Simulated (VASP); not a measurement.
# CoSi6 in VASP: a series of runs

CoSi6 is run at these levels: PBEsol; tasks: relaxation of the atoms.

All numbers are computed with VASP 6.6.1; they aren't measurements. Logs are shortened: lines on timing, memory, paths and dates and some standing lists are left out, and cuts for length are marked.

## (1) The cell of the first run

The cell holds a slab with vacuum, 7 atoms: a = 3.842 Å, b = 3.842 Å, c = 26.058 Å, α = 90.00°, β = 90.00°, γ = 120.00°.

## (2) Relaxation of the atoms, PBEsol, collinear spin, ferromagnetic start

Contents of INCAR:

```
PREC = Accurate
ENCUT = 520
EDIFF = 1E-7
ISMEAR = 0
SIGMA = 0.05
LREAL = F
LASPH = T
NELM = 150
ALGO = Normal
ISIF = 2
LWAVE = F
LCHARG = F
ISPIN = 2
MAGMOM = 0 0 0 0 0 0 3
LORBIT = 11
LMAXMIX = 4
LDIPOL = T
IDIPOL = 3
DIPOL = 0.5 0.5 0.493
GGA = PS
IBRION = 2
NSW = 90
EDIFFG = -0.03
KPAR = 4
```

Contents of KPOINTS:

```
regular mesh
0
Gamma
  9 9 1
```

Contents of POSCAR:

```
CoSi6
1.0
    3.8417168264      0.0000000000      0.0000000000
   -1.9208584132      3.3270243658      0.0000000000
    0.0000000000      0.0000000000     26.0576844708
Si Co
6 1
Selective dynamics
Direct
    0.3333333333      0.6666666667      0.3261993601  F F F
    0.0000000000      0.0000000000      0.3562936366  F F F
    0.0000000000      0.0000000000      0.4465764664  F F F
    0.6666666667      0.3333333333      0.4759187092  T T T
    0.6666666667      0.3333333333      0.5684833002  T T T
    0.3333333333      0.6666666667      0.5943515514  T T T
    0.3333333333      0.6666666667      0.6856873722  T T T
```

Potentials or basis: VASP PAW PBE potentials, release 64 (Si, Co).

Launch:

```console
$ cat potpaw_PBE.64/Si/POTCAR potpaw_PBE.64/Co/POTCAR > POTCAR
$ mpirun -np 4 vasp_std > vasp.out
```

OUTCAR:

```text
PREC = Accurate
   ENCUT = 520
   EDIFF = 1E-7
   ISMEAR = 0
   LREAL = F
   LASPH = T
   NELM = 150
   ISIF = 2
   ISPIN = 2
   LORBIT = 11
   GGA = PS
   IBRION = 2
   NSW = 90
   EDIFFG = -0.03

 ion  position               nearest neighbor table
   1  0.333  0.667  0.326-   2 2.35   2 2.35   2 2.35
   2  0.000  0.000  0.356-   1 2.35   1 2.35   1 2.35   3 2.35
   3  0.000  0.000  0.447-   4 2.35   4 2.35   4 2.35   2 2.35
   4  0.667  0.333  0.476-   3 2.35   3 2.35   3 2.35   5 2.41
   5  0.667  0.333  0.568-   6 2.32   6 2.32   6 2.32   4 2.41
   6  0.333  0.667  0.594-   5 2.32   5 2.32   5 2.32   7 2.38
   7  0.333  0.667  0.686-   6 2.38

  LATTYP: Found a hexagonal cell.
 ALAT       =     3.8417168264
 C/A-ratio  =     6.7828227973

  Lattice vectors:

 A1 = (   3.8417168264,   0.0000000000,   0.0000000000)
 A2 = (  -1.9208584132,   3.3270243658,   0.0000000000)
 A3 = (   0.0000000000,   0.0000000000,  26.0576844708)

Analysis of symmetry for initial positions (statically):
=====================================================================
 Subroutine PRICEL returns:
 Original cell was already a primitive cell.

 Routine SETGRP: Setting up the symmetry group for a
 hexagonal supercell.

 Subroutine GETGRP returns: Found  6 space group operations
 (whereof  6 operations were pure point group operations)
 out of a pool of 24 trial point group operations.

The static configuration has the point symmetry C_3v.

Analysis of symmetry for dynamics (positions and initial velocities):
=====================================================================
 Subroutine PRICEL returns:
 Original cell was already a primitive cell.

 Routine SETGRP: Setting up the symmetry group for a
 hexagonal supercell.

 Subroutine GETGRP returns: Found  6 space group operations
 (whereof  6 operations were pure point group operations)
 out of a pool of 24 trial point group operations.

The dynamic configuration has the point symmetry C_3v.

Analysis of constrained symmetry for selective dynamics:
=====================================================================
 Subroutine PRICEL returns:
 Original cell was already a primitive cell.

 Routine SETGRP: Setting up the symmetry group for a
 hexagonal supercell.

 Subroutine GETGRP returns: Found  6 space group operations
 (whereof  6 operations were pure point group operations)
 out of a pool of 24 trial point group operations.

The constrained configuration has the point symmetry C_3v.

Analysis of structural, dynamic, and magnetic symmetry:
=====================================================================
 Subroutine PRICEL returns:
 Original cell was already a primitive cell.

 Routine SETGRP: Setting up the symmetry group for a
 hexagonal supercell.

 Subroutine GETGRP returns: Found  6 space group operations
 (whereof  6 operations were pure point group operations)
 out of a pool of 24 trial point group operations.

The overall configuration has the point symmetry C_3v.

 Subroutine INISYM returns: Found  6 space group operations
 (whereof  6 operations are pure point group operations),
 and found     1 'primitive' translations

----------------------------------------------------------------------------------------

                                     Primitive cell

  volume of cell :     333.0559

  direct lattice vectors                    reciprocal lattice vectors
     3.841716826  0.000000000  0.000000000     0.260300289  0.150284442  0.000000000
    -1.920858413  3.327024366  0.000000000     0.000000000  0.300568884  0.000000000
     0.000000000  0.000000000 26.057684471     0.000000000  0.000000000  0.038376395

  length of vectors
     3.841716826  3.841716826 26.057684471     0.300568884  0.300568884  0.038376395

  position of ions in fractional coordinates (direct lattice)
     0.333333333  0.666666667  0.326199360
     0.000000000  0.000000000  0.356293637
     0.000000000  0.000000000  0.446576466
     0.666666667  0.333333333  0.475918709
[... 63 lines left out ...]
   PREC   = accura    normal or accurate (medium, high low for compatibility)
   ISTART =      0    job   : 0-new  1-cont  2-samecut
   ICHARG =      2    charge: 1-file 2-atom 10-const
   ISPIN  =      2    spin polarized calculation?
   LNONCOLLINEAR =      F non collinear calculations
   LSORBIT =      F    spin-orbit coupling
   LASPH  =      T    aspherical Exc in radial PAW
   ENCUT  =  520.0 eV  38.22 Ry    6.18 a.u.   7.14  7.14 48.45*2*pi/ulx,y,z
   NELM   =    150;   NELMIN=  2; NELMDL= -5     # of ELM steps
   EDIFF  = 0.1E-06   stopping-criterion for ELM
   LREAL  =      F    real-space projection
   EDIFFG = -.3E-01   stopping-criterion for IOM
   NSW    =     90    number of steps for IOM
   IBRION =      2    ionic relax: 0-MD 1-quasi-New 2-CG
   NFREE  =      1    steps in history (QN), initial steepest desc. (CG)
   ISIF   =      2    stress and relaxation
   ISYM   =      2    0-nonsym 1-usesym 2-fastsym
   POTIM  = 0.5000    time-step for ionic-motion
   TEBEG  =    0.0;   TEEND  =   0.0 temperature during run
   PSTRESS=    0.0 pullay stress
   NELECT =      33.0000    total number of electrons
   NUPDOWN=      -1.0000    fix difference up-down
   EMIN   =  10.00;   EMAX   =-10.00  energy-range for DOS
   EFERMI =   0.00;   METHOD = LEGACY
   ISMEAR =     0;   SIGMA  =   0.05  broadening in eV -4-tet -1-fermi 0-gaus
   EFERMI_NEDOS =   21; number of points for ismear=-14 and -15
   IALGO  =     38    algorithm
   IMIX   =      4    mixing-type and parameters
     AMIX     =   0.40;   BMIX     =  1.00
     AMIX_MAG =   1.60;   BMIX_MAG =  1.00
  volume/ion in A,a.u.               =      47.58       321.08
  Fermi-wavevector in a.u.,A,eV,Ry     =   0.757543  1.431548  7.807987  0.573871
  Thomas-Fermi vector in A             =   1.855912
   LORBIT       =     11    0 simple, 1 ext, 2 COOP (PROOUT), +10 PAW based schemes
   GGA     = PS    functional components
   LHFCALC =     F    Hartree Fock is set to
   AEXX    =    0.0000 exact exchange contribution
   IVDW    =     0    specifies the selected vdW correction
   LEPSILON=     F    determine dielectric tensor
   LRPA    =     F    only Hartree local field effects (RPA)
 conjugate gradient relaxation of ions
 spin polarized calculation
 Gauss-broadening in eV      SIGMA  =   0.05
  energy-cutoff  :      520.00
  volume of cell :      333.06
 maximum number of plane-waves:      9045
 NGX is ok and might be reduce to    30

 dipolmoment           0.000000      0.000000      0.000103 electrons x Angstroem

--------------------------------------- Ionic step        1  -------------------------------------------

 number of electron      32.9999997 magnetization       1.9495567

 Free energy of the ion-electron system (eV)
  ---------------------------------------------------
  ext. energy  EPLUGINS =         0.00000000
  ---------------------------------------------------
  free energy    TOTEN  =       -36.68480291 eV

  energy without entropy =      -36.66853484  energy(sigma->0) =      -36.67666887

------------------------ aborting loop because EDIFF is reached ----------------------------------------

  FORCE on cell =-STRESS in cart. coord.  units (eV):
  Direction    XX          YY          ZZ          XY          YZ          ZX
  --------------------------------------------------------------------------------------
  -------------------------------------------------------------------------------------
  Total       -1.5751356     -1.5751356     -3.2241011     -0.0000000     -0.0000000      0.0000000
  in kB       -7.5772460     -7.5772460    -15.5096531     -0.0000000     -0.0000000      0.0000000
  external PRESSURE =     -10.2213817 kB  Pullay stress =       0.0000000 kB
[... 315 lines left out ...]
--------------------------------------- Ionic step        9  -------------------------------------------

 number of electron      32.9999998 magnetization       1.8934581

 dipolmoment           0.000000      0.000000     -0.076046 electrons x Angstroem

 Free energy of the ion-electron system (eV)
  ---------------------------------------------------
  ext. energy  EPLUGINS =         0.00000000
  ---------------------------------------------------
  free energy    TOTEN  =       -36.84436214 eV

  energy without entropy =      -36.83031935  energy(sigma->0) =      -36.83734075

 E-fermi :  -0.1546     XC(G=0):  -4.7119

 val. band max:       -0.1581349614   @ k =   0.3333   0.3333   0.0000
 cond. band min:      -0.1509213412   @ k =   0.4444   0.1111   0.0000
 fundamental gap:      0.0072136202
 Fermi energy:        -0.1545910053

 spin component 1

 k-point     1 :       0.0000    0.0000    0.0000
  band No.  band energies     occupation
      1     -11.7698      1.00000
      2     -10.9476      1.00000
      3     -10.0791      1.00000
      4      -6.2505      1.00000
      5      -4.3742      1.00000
      6      -2.5369      1.00000
[... 289 lines left out ...]
     21       2.3062      0.00000
     22       3.1462      0.00000
 Fermi energy:        -0.1545910053

 spin component 2

 k-point     1 :       0.0000    0.0000    0.0000
  band No.  band energies     occupation
      1     -11.7691      1.00000
      2     -10.9407      1.00000
      3     -10.0769      1.00000
      4      -6.2503      1.00000
      5      -4.3237      1.00000
      6      -2.2175      1.00000
[... 289 lines left out ...]
     21       2.5751      0.00000
     22       3.2633      0.00000

------------------------ aborting loop because EDIFF is reached ----------------------------------------

 vacuum level on the upper side and lower side of the slab       (xc-potential included)        -0.542         0.497

  FORCE on cell =-STRESS in cart. coord.  units (eV):
  Direction    XX          YY          ZZ          XY          YZ          ZX
  --------------------------------------------------------------------------------------
  -------------------------------------------------------------------------------------
  Total       -2.1297115     -2.1297115     -0.5636448      0.0000000     -0.0000000      0.0000000
  in kB      -10.2450530    -10.2450530     -2.7114332      0.0000000     -0.0000000      0.0000000
  external PRESSURE =      -7.7338464 kB  Pullay stress =       0.0000000 kB
[... 22 lines left out ...]
  FREE ENERGIE OF THE ION-ELECTRON SYSTEM (eV)
  ---------------------------------------------------
  free  energy   TOTEN  =       -36.8443621437 eV

  energy  without entropy=      -36.8303193505  energy(sigma->0) =      -36.83734075

 reached required accuracy - stopping structural energy minimisation

 vacuum level on the upper side and lower side of the slab         3.506         4.571

 total charge

# of ion       s       p       d       tot
------------------------------------------
    1        0.804   0.844   0.000   1.648
    2        0.757   0.917   0.000   1.674
    3        0.767   0.904   0.000   1.671
    4        0.762   0.924   0.000   1.687
    5        0.767   0.909   0.000   1.677
    6        0.770   0.916   0.000   1.686
    7        0.437   0.105   7.298   7.840
--------------------------------------------------
tot          5.065   5.519   7.298  17.882

 magnetization (x)

# of ion       s       p       d       tot
------------------------------------------
    1        0.000  -0.002   0.000  -0.001
    2       -0.001   0.001   0.000  -0.000
    3       -0.002  -0.001   0.000  -0.002
    4       -0.001  -0.001   0.000  -0.001
    5       -0.003   0.016   0.000   0.013
    6       -0.007  -0.015   0.000  -0.021
    7        0.055  -0.008   1.840   1.887
--------------------------------------------------
tot          0.041  -0.009   1.840   1.873
```

Run time: 15 min. Hardware: 4 MPI ranks of Intel Xeon 6975P-C (Granite Rapids), shared host; peak memory 0.66 GiB.

Results:

```
Free energy                                           : -36.8444 eV
Energy gained by relaxing                             : 22.8 meV/atom
Ionic steps                                           : 9
Net moment                                            : 1.89 μB per cell
Site moments                                          : Si -0.00, +0.01, -0.02 (each value once); Co +1.89 μB
Valence electrons inside the program's atomic spheres : Si 1.65, 1.67, 1.69, 1.68 (each value once); Co 7.84
```

The path:
```tsv
step	energy change (eV)	largest force on free atoms (eV/Å)	pressure (GPa)
1	0.0000	1.5290	-1.02
2	-0.1401	0.5603	-0.94
3	-0.1558	0.2255	-0.85
4	-0.1559	0.2020	-0.86
5	-0.1583	0.0702	-0.82
6	-0.1585	0.0929	-0.81
7	-0.1591	0.0442	-0.81
8	-0.1593	0.0632	-0.80
9	-0.1596	0.0300	-0.77
```

Final structure:
```xyz
7
Lattice="3.8417 0.0000 0.0000 -1.9209 3.3270 0.0000 0.0000 0.0000 26.0577" Properties=species:S:1:pos:R:3 pbc="T T T"
Si    0.0000    2.2180    8.5000
Si    0.0000    0.0000    9.2842
Si    0.0000    0.0000   11.6367
Si    1.9209    1.1090   12.4210
Si    1.9209    1.1090   14.7884
Si    0.0000    2.2180   15.5797
Co    0.0000    2.2180   17.7652
```

Levels at points of the mesh, in eV from the Fermi level:
Spin up:
| k point | band 15 | band 16 | band 17 | band 18 | band 19 | band 20 |
| --- | --- | --- | --- | --- | --- | --- |
| (0.00, 0.00, 0.00) | -0.34 | -0.07 | 0.03 | 0.03 | 1.04 | 1.76 |
Spin down:
```tsv
k point	band 13	band 14	band 15	band 16	band 17	band 18	band 19	band 20
(0.00, 0.00, 0.00)	-0.19	0.02	0.02	0.14	0.30	0.30	1.10	1.76
```

Caveat: the PAW data sets were made with another functional, which shifts forces and pressure a little.

(Part 1 of 2 ends here.)
